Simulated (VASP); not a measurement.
# BaF2 (Fm-3m) in VASP: relaxation of the atoms with r2SCAN

Aim: the relaxation of the atoms of BaF2 with r2SCAN.

Everything below comes from runs of VASP 6.6.1. Logs are shortened: lines on timing, memory, paths and dates and some standing lists are left out, and cuts for length are marked.

**1. The cell of the first run**

Symmetry: Fm-3m, No. 225, cubic system. Conventional cell: a = 6.236 Å, b = 6.236 Å, c = 6.236 Å, α = 90.00°, β = 90.00°, γ = 90.00°. Ba (site symmetry m-3m) has 8 F at 2.70 Å within 3.6 Å. Within 3.6 Å of F (site symmetry -43m) lie 4 Ba at 2.70 Å and 6 F at 3.12 Å.

**2. Relaxation of the atoms, r2SCAN**

The input, POSCAR:

```
BaF2
1.0
    0.0000000000      3.1180826600      3.1180826600
    3.1180826600      0.0000000000      3.1180826600
    3.1180826600      3.1180826600      0.0000000000
Ba F
1 2
Direct
    0.0000000000      0.0000000000      0.0000000000
    0.2500000000      0.2500000000      0.2500000000
    0.7500000000      0.7500000000      0.7500000000
```

The input, INCAR.step1:

```
SYSTEM = BaF2
ALGO = Normal ; EDIFF = 1E-5
EDIFFG = -0.01 ; ENCUT = 580
GGA = PE ; GGA_COMPAT = .False.
IBRION = 2 ; ISMEAR = -1
LASPH = .True. ; LCHARG = .False.
LREAL = .False. ; LWAVE = .True.
NELM = 120 ; NELMIN = 4
NSW = 100 ; PREC = Accurate
SIGMA = 0.02
```

The input, INCAR.step2:

```
SYSTEM = BaF2
ALGO = Normal ; EDIFF = 1E-7
EDIFFG = -0.01 ; ENCUT = 580
GGA_COMPAT = .False. ; IBRION = 2
ISIF = 2 ; ISMEAR = -1
ISTART = 1 ; LASPH = .True.
LCHARG = .False. ; LMIXTAU = .True.
LREAL = .False. ; LWAVE = .False.
METAGGA = R2SCAN ; NELM = 120
NELMIN = 4 ; NSW = 50
PREC = Accurate ; SIGMA = 0.02
```

The input, KPOINTS:

```
k-points
0
Gamma
  8 8 8
  0 0 0
```

Potentials or basis: VASP PAW PBE potentials, release 64 (Ba_sv, F).

Launch:

```bash
$ cat potpaw_PBE.64/Ba_sv/POTCAR potpaw_PBE.64/F/POTCAR > POTCAR
$ cp INCAR.step1 INCAR
$ mpirun -np 1 vasp_std > vasp.out
$ cp INCAR.step2 INCAR
$ mpirun -np 1 vasp_std > vasp.out
```

OUTCAR:

```text
SYSTEM = BaF2
   EDIFF = 1E-7
   EDIFFG = -0.01
   ENCUT = 580
   IBRION = 2
   ISIF = 2
   ISMEAR = -1
   ISTART = 1
   LASPH = .True.
   LREAL = .False.
   METAGGA = R2SCAN
   NELM = 120
   NELMIN = 4
   NSW = 50
   PREC = Accurate

 ion  position               nearest neighbor table
   1  0.000  0.000  0.000-   2 2.70   3 2.70   3 2.70   3 2.70   3 2.70   2 2.70   2 2.70   2 2.70

   2  0.250  0.250  0.250-   1 2.70   1 2.70   1 2.70   1 2.70
   3  0.750  0.750  0.750-   1 2.70   1 2.70   1 2.70   1 2.70

  LATTYP: Found a face centered cubic cell.
 ALAT       =     6.2361653200

  Lattice vectors:

 A1 = (   0.0000000000,   3.1180826600,   3.1180826600)
 A2 = (   3.1180826600,   0.0000000000,   3.1180826600)
 A3 = (   3.1180826600,   3.1180826600,   0.0000000000)

Analysis of symmetry for initial positions (statically):
=====================================================================
 Subroutine PRICEL returns:
 Original cell was already a primitive cell.

 Routine SETGRP: Setting up the symmetry group for a
 face centered cubic supercell.

 Subroutine GETGRP returns: Found 48 space group operations
 (whereof 48 operations were pure point group operations)
 out of a pool of 48 trial point group operations.

The static configuration has the point symmetry O_h .

Analysis of symmetry for dynamics (positions and initial velocities):
=====================================================================
 Subroutine PRICEL returns:
 Original cell was already a primitive cell.

 Routine SETGRP: Setting up the symmetry group for a
 face centered cubic supercell.

 Subroutine GETGRP returns: Found 48 space group operations
 (whereof 48 operations were pure point group operations)
 out of a pool of 48 trial point group operations.

The dynamic configuration has the point symmetry O_h .

 Subroutine INISYM returns: Found 48 space group operations
 (whereof 48 operations are pure point group operations),
 and found     1 'primitive' translations

----------------------------------------------------------------------------------------

                                     Primitive cell

  volume of cell :      60.6307

  direct lattice vectors                    reciprocal lattice vectors
     0.000000000  3.118082660  3.118082660    -0.160354954  0.160354954  0.160354954
     3.118082660  0.000000000  3.118082660     0.160354954 -0.160354954  0.160354954
     3.118082660  3.118082660  0.000000000     0.160354954  0.160354954 -0.160354954

  length of vectors
     4.409634786  4.409634786  4.409634786     0.277742927  0.277742927  0.277742927

  position of ions in fractional coordinates (direct lattice)
     0.000000000  0.000000000  0.000000000
     0.250000000  0.250000000  0.250000000
     0.750000000  0.750000000  0.750000000

  ion indices of the primitive-cell ions
   primitive index   ion index
                 1           1
                 2           2
                 3           3

----------------------------------------------------------------------------------------

 KPOINTS: k-points

Automatic generation of k-mesh.
 Grid dimensions read from file:
 generate k-points for:    8    8    8

 Generating k-lattice:

  Cartesian coordinates                     Fractional coordinates (reciprocal lattice)
    -0.020044369  0.020044369  0.020044369     0.125000000  0.000000000  0.000000000
     0.020044369 -0.020044369  0.020044369     0.000000000  0.125000000  0.000000000
     0.020044369  0.020044369 -0.020044369     0.000000000  0.000000000  0.125000000

  Length of vectors
     0.034717866  0.034717866  0.034717866

  Shift w.r.t. Gamma in fractional coordinates (k-lattice)
     0.000000000  0.000000000  0.000000000

 Subroutine IBZKPT returns following result:
 ===========================================

 Found     29 irreducible k-points:

 Following reciprocal coordinates:
            Coordinates               Weight
  0.000000  0.000000  0.000000      1.000000
  0.125000  0.000000  0.000000      8.000000
  0.250000  0.000000  0.000000      8.000000
  0.375000  0.000000  0.000000      8.000000
  0.500000  0.000000  0.000000      4.000000
  0.125000  0.125000  0.000000      6.000000
[... 16 lines left out ...]
  0.500000  0.250000  0.125000     48.000000
 -0.375000  0.250000  0.125000     24.000000
 [... further k-points ...]
   k-points           NKPTS =     29   k-points in BZ     NKDIM =     29   number of bands    NBANDS=     16
   number of dos      NEDOS =    301   number of ions     NIONS =      3
   total plane-waves  NPLWV =  46656
   dimension x,y,z NGX =    36 NGY =   36 NGZ =   36
   dimension x,y,z NGXF=    72 NGYF=   72 NGZF=   72
   ions per type =               1   2
   NGX,Y,Z   is equivalent  to a cutoff of  13.57, 13.57, 13.57 a.u.
   NGXF,Y,Z  is equivalent  to a cutoff of  27.14, 27.14, 27.14 a.u.
 SYSTEM =  BaF2
   PREC   = accura    normal or accurate (medium, high low for compatibility)
   ISTART =      1    job   : 0-new  1-cont  2-samecut
   ICHARG =      0    charge: 1-file 2-atom 10-const
   ISPIN  =      1    spin polarized calculation?
   LNONCOLLINEAR =      F non collinear calculations
   LSORBIT =      F    spin-orbit coupling
   LASPH  =      T    aspherical Exc in radial PAW
   ENCUT  =  580.0 eV  42.63 Ry    6.53 a.u.   8.66  8.66  8.66*2*pi/ulx,y,z
   NELM   =    120;   NELMIN=  4; NELMDL=  0     # of ELM steps
   EDIFF  = 0.1E-06   stopping-criterion for ELM
   LREAL  =      F    real-space projection
   EDIFFG = -.1E-01   stopping-criterion for IOM
   NSW    =     50    number of steps for IOM
   IBRION =      2    ionic relax: 0-MD 1-quasi-New 2-CG
   NFREE  =      1    steps in history (QN), initial steepest desc. (CG)
   ISIF   =      2    stress and relaxation
   ISYM   =      2    0-nonsym 1-usesym 2-fastsym
   POTIM  = 0.5000    time-step for ionic-motion
   TEBEG  =    0.0;   TEEND  =   0.0 temperature during run
   PSTRESS=    0.0 pullay stress
   NELECT =      24.0000    total number of electrons
   NUPDOWN=      -1.0000    fix difference up-down
   EMIN   =  10.00;   EMAX   =-10.00  energy-range for DOS
   EFERMI =   0.00;   METHOD = LEGACY
   ISMEAR =    -1;   SIGMA  =   0.02  broadening in eV -4-tet -1-fermi 0-gaus
   EFERMI_NEDOS =   21; number of points for ismear=-14 and -15
   IALGO  =     38    algorithm
   IMIX   =      4    mixing-type and parameters
     AMIX     =   0.40;   BMIX     =  1.00
     AMIX_MAG =   1.60;   BMIX_MAG =  1.00
  volume/ion in A,a.u.               =      20.21       136.39
  Fermi-wavevector in a.u.,A,eV,Ry     =   1.202027  2.271502 19.658641  1.444869
  Thomas-Fermi vector in A             =   2.337820
   LORBIT       =      0    0 simple, 1 ext, 2 COOP (PROOUT), +10 PAW based schemes
   METAGGA = R2SCAN    functional components
   LHFCALC =     F    Hartree Fock is set to
   AEXX    =    0.0000 exact exchange contribution
   IVDW    =     0    specifies the selected vdW correction
   LEPSILON=     F    determine dielectric tensor
   LRPA    =     F    only Hartree local field effects (RPA)
 conjugate gradient relaxation of ions
 non-spin polarized calculation
  energy-cutoff  :      580.00
  volume of cell :       60.63
 maximum number of plane-waves:      1936
   NGX = 17   NGY = 17   NGZ = 17

 number of electron      24.0000011 magnetization

 Free energy of the ion-electron system (eV)
  ---------------------------------------------------
  ext. energy  EPLUGINS =         0.00000000
  ---------------------------------------------------
  free energy    TOTEN  =       -45.06788668 eV

  energy without entropy =      -45.06788668  energy(sigma->0) =      -45.06788668

 E-fermi :  -2.1446     XC(G=0):  -9.1553

 val. band max:       -2.6591698882   @ k =  -0.2500   0.2500   0.0000
 cond. band min:       4.5982845788   @ k =   0.0000   0.0000   0.0000
 fundamental gap:      7.2574544670
 Fermi energy:        -2.1446277712

 k-point     1 :       0.0000    0.0000    0.0000
  band No.  band energies     occupation
      1     -26.3425      2.00000
      2     -22.7203      2.00000
      3     -22.6171      2.00000
      4     -10.7208      2.00000
      5     -10.7208      2.00000
      6     -10.7208      2.00000
[... 8 lines left out ...]
     15       7.1731      0.00000
     16       9.4614      0.00000

 k-point     2 :       0.1250    0.0000    0.0000
  band No.  band energies     occupation
      1     -26.3105      2.00000
      2     -22.7339      2.00000
      3     -22.6556      2.00000
      4     -10.7482      2.00000
      5     -10.7437      2.00000
      6     -10.7437      2.00000
[... 8 lines left out ...]
     15       7.1549      0.00000
     16       9.2722      0.00000

 k-point     3 :       0.2500    0.0000    0.0000
  band No.  band energies     occupation
      1     -26.2299      2.00000
      2     -22.7902      2.00000
      3     -22.7282      2.00000
      4     -10.8084      2.00000
      5     -10.7976      2.00000
      6     -10.7976      2.00000
[... 8 lines left out ...]
     15       7.1263      0.00000
     16       8.8195      0.00000

 k-point     4 :       0.3750    0.0000    0.0000
  band No.  band energies     occupation
      1     -26.1440      2.00000
      2     -22.8899      2.00000
      3     -22.7630      2.00000
      4     -10.8613      2.00000
      5     -10.8497      2.00000
      6     -10.8497      2.00000
[... 8 lines left out ...]
     15       7.1158      0.00000
     16       8.1220      0.00000
[... 324 lines left out ...]
 k-point    22 :       0.3750    0.2500    0.1250
  band No.  band energies     occupation
      1     -26.1672      2.00000
      2     -22.8182      2.00000
      3     -22.7986      2.00000
      4     -10.9062      2.00000
      5     -10.8978      2.00000
      6     -10.7213      2.00000
[... 8 lines left out ...]
     15       7.5643      0.00000
     16       8.3336      0.00000

 k-point    23 :       0.5000    0.2500    0.1250
  band No.  band energies     occupation
      1     -26.0958      2.00000
      2     -22.8942      2.00000
      3     -22.8330      2.00000
      4     -10.9682      2.00000
      5     -10.9018      2.00000
      6     -10.7808      2.00000
[... 8 lines left out ...]
     15       7.6527      0.00000
     16       8.1854      0.00000

 k-point    24 :      -0.3750    0.2500    0.1250
  band No.  band energies     occupation
      1     -26.0650      2.00000
      2     -22.9281      2.00000
      3     -22.8462      2.00000
      4     -10.9931      2.00000
      5     -10.8557      2.00000
      6     -10.8527      2.00000
[... 8 lines left out ...]
     15       7.5891      0.00000
     16       8.2876      0.00000

 [... further k-points ...]
[... 5 lines left out ...]
  --------------------------------------------------------------------------------------
  -------------------------------------------------------------------------------------
  Total       -0.1068106     -0.1068106     -0.1068106      0.0000000     -0.0000000     -0.0000000
  in kB       -2.8224881     -2.8224881     -2.8224881      0.0000000     -0.0000000     -0.0000000
  external PRESSURE =      -2.8224881 kB  Pullay stress =       0.0000000 kB

 VOLUME and BASIS-vectors are now :
 -----------------------------------------------------------------------------
  energy-cutoff  :      580.00
  volume of cell :       60.63
      direct lattice vectors                 reciprocal lattice vectors
     0.000000000  3.118082660  3.118082660    -0.160354954  0.160354954  0.160354954
     3.118082660  0.000000000  3.118082660     0.160354954 -0.160354954  0.160354954
     3.118082660  3.118082660  0.000000000     0.160354954  0.160354954 -0.160354954

 POSITION                                       TOTAL-FORCE (eV/Angst)
 -----------------------------------------------------------------------------------
      0.00000      0.00000      0.00000        -0.000000      0.000000      0.000000
      1.55904      1.55904      1.55904        -0.000000      0.000000      0.000000
      4.67712      4.67712      4.67712         0.000000     -0.000000     -0.000000
 -----------------------------------------------------------------------------------
    total drift:                                0.000000      0.000000      0.000000

  FREE ENERGIE OF THE ION-ELECTRON SYSTEM (eV)
  ---------------------------------------------------
  free  energy   TOTEN  =       -45.0678866779 eV

  energy  without entropy=      -45.0678866779  energy(sigma->0) =      -45.06788668

 reached required accuracy - stopping structural energy minimisation
```

Run time: 3.7 min. Hardware: 1 thread of Oxide Virtual Turin-like, shared host; peak memory 0.19 GiB.

What came out:

| Item | Value |
| --- | --- |
| Free energy | -45.0679 eV |
| Pressure after relaxing | -0.3 GPa |
| Band gap on the k mesh | 7.26 eV (least direct gap 7.33 eV) |

Final structure:
```cif
data_structure
_symmetry_space_group_name_H-M 'P 1'
_symmetry_Int_Tables_number 1
_cell_length_a 4.4096
_cell_length_b 4.4096
_cell_length_c 4.4096
_cell_angle_alpha 60.000
_cell_angle_beta 60.000
_cell_angle_gamma 60.000
_cell_volume 60.63
loop_
_atom_site_label
_atom_site_type_symbol
_atom_site_fract_x
_atom_site_fract_y
_atom_site_fract_z
_atom_site_occupancy
Ba1 Ba 0.00000 0.00000 0.00000 1
F1 F 0.25000 0.25000 0.25000 1
F2 F 0.75000 0.75000 0.75000 1
```

Levels at points of the mesh, in eV from the valence-band top:
| k point | band 10 | band 11 | band 12 | band 13 | band 14 | band 15 |
| --- | --- | --- | --- | --- | --- | --- |
| (0.00, 0.00, 0.00) | -0.07 | -0.07 | -0.07 | 7.26 | 9.83 | 9.83 |
| (0.50, 0.00, 0.00) | -0.35 | -0.16 | -0.16 | 9.78 | 9.78 | 9.83 |
| (0.50, 0.50, 0.00) | -0.33 | -0.33 | -0.12 | 7.66 | 9.75 | 11.28 |

Caveat: the relaxation stopped at its first step, so nothing moved; the PAW data sets were made with another functional, which shifts forces and pressure a little; spin-orbit coupling is left out, which moves the levels of the heavy elements.
